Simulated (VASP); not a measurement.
Input of a VASP 6.6.1 run:

The input INCAR:

```
ALGO     = Normal         # electronic algorithm
EDIFF    = 1E-7           # SCF threshold, eV
EDIFFG   = -0.08          # ionic threshold
ENCUT    = 600            # plane-wave cutoff, eV
GGA      = PE             # functional
GGA_COMPAT= False        
IBRION   = 2              # ionic algorithm
ISIF     = 3              # what is computed and relaxed
ISMEAR   = 0              # smearing method
LASPH    = True           # aspherical terms in the spheres
LCHARG   = False          # write CHGCAR
LREAL    = False          # projectors in reciprocal space
LWAVE    = False          # write WAVECAR
NELM     = 120            # most SCF steps
NELMIN   = 4            
NSW      = 36             # ionic steps
PREC     = Accurate       # precision mode
SIGMA    = 0.2            # smearing width, eV
```

KPOINTS

```
k-points
0
Gamma
  4 4 3
```

Contents of POSCAR:

```
Be7Te
1.0
    4.3892659700      0.0000000000      0.0000000000
   -2.1946329900      3.8012158400      0.0000000000
    0.0000000000      0.0000000000      5.2103534300
Be Te
7 1
Direct
    0.0132996400      0.6511805700      0.0000000000
    0.3488194300      0.3621190700      0.0000000000
    0.6378809300      0.9867003600      0.0000000000
    0.3488194300      0.9867003600      0.0000000000
    0.6378809300      0.6511805700      0.0000000000
    0.0132996400      0.3621190700      0.0000000000
    0.0000000000      0.0000000000      0.0000000000
    0.6666666700      0.3333333300      0.0000000000
```

Potentials or basis: VASP PAW PBE potentials, release 64 (Be, Te).

Launch:

```sh
$ cat potpaw_PBE.64/Be/POTCAR potpaw_PBE.64/Te/POTCAR > POTCAR
$ mpirun -np 1 vasp_std > vasp.out
```

What does it give for the space group after relaxing (to 0.1 Å)?

P-6m2 (No. 187).

Estimate the relaxed cell.

a = 6.742 Å, b = 6.742 Å, c = 3.653 Å, α = 90.00°, β = 90.00°, γ = 120.00°.

Final structure:
```xyz
8
Lattice="6.7425 0.0000 0.0000 -3.3712 5.8392 0.0000 0.0000 0.0000 3.6526" Properties=species:S:1:pos:R:3 pbc="T T T"
Be   -1.1909    5.7511    0.0000
Be   -1.0140    1.9323    0.0000
Be    2.2048    3.9949    0.0000
Be   -2.2048    3.9949    0.0000
Be    1.1909    5.7511    0.0000
Be    1.0140    1.9323    0.0000
Be    0.0000    0.0000    0.0000
Te    3.3712    1.9464    0.0000
```

Caveat: the k points lie up to 0.57 Å⁻¹ apart in the final cell, too coarse for converged energies and pressures of a metal.

The PBE cell relaxation behind this (8 atoms in its input) needed 11 min of wall time on one MPI rank of Intel Xeon 8481C. The host was shared with other jobs.
